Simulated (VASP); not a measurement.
Set up this calculation in VASP 6.6.1, as the native input.

| Property | Result |
| --- | --- |
| Task | single point |
| Functional | PBE |
| Potentials or basis | VASP PAW PBE potentials, release 64 (Ga_d, Pd, S) |
| Cutoff | 500 eV |
| k mesh | 6 × 6 × 4 |
| Occupations | gaussian, width 0.1 eV |
| Spin | no spin polarisation |
| Dipole correction | no |
| Further INCAR settings | ALGO = Normal; EDIFF = 1e-06; NBANDS = 32 |

The structure of Ga2PdS2 lies in POSCAR:

```
Ga2PdS2
1.0
    3.9108598473      0.0000000000      0.0000000000
   -1.9554299236      3.3869039784      0.0000000000
    0.0000000000      0.0000000000      7.4471983241
Ga Pd S
2 1 2
Direct
    0.3333333333      0.6666666667      0.8281863554
    0.6666666667      0.3333333333      0.1718136446
    0.0000000000      0.0000000000      0.0000000000
    0.0000000000      0.0000000000      0.6787305673
    0.0000000000      0.0000000000      0.3212694327
```

The cell was generated, and may not be a known phase.

One way to write it, as run:

INCAR

```
SYSTEM = Ga2PdS2
PREC     = Accurate       ! precision mode
ENCUT    = 500            ! plane-wave cutoff, eV
EDIFF    = 1E-6           ! SCF threshold, eV
ISMEAR   = 0              ! smearing method
SIGMA    = 0.1            ! smearing width, eV
LREAL    = .False.        ! projectors in reciprocal space
LASPH    = .True.         ! aspherical terms in the spheres
NELM     = 120            ! most SCF steps
ALGO     = Normal         ! electronic algorithm
ISIF     = 2              ! what is computed and relaxed
LWAVE    = .False.        ! write WAVECAR
LCHARG   = .False.        ! write CHGCAR
GGA      = PE             ! functional
NBANDS   = 32             ! bands
GGA_COMPAT= .False.
```

KPOINTS

```
regular mesh
0
Gamma
  6 6 4
  0 0 0
```

Potentials or basis: VASP PAW PBE potentials, release 64 (Ga_d, Pd, S).

Launch:

```bash
$ cat potpaw_PBE.64/Ga_d/POTCAR potpaw_PBE.64/Pd/POTCAR potpaw_PBE.64/S/POTCAR > POTCAR
$ mpirun -np 1 vasp_std > vasp.out
```

Results of the run:

The pressure is 4.1 GPa and the largest force is 0.212 eV/Å. The band gap on the k mesh is zero (bands 24 and 25 overlap by 1.56 eV).

Caveat: the stress differs along the axes, from -1 to 13 GPa.

Wall time 100 s on 1 thread of Intel Xeon 8481C, with other jobs on the host, peak memory 0.24 GiB.
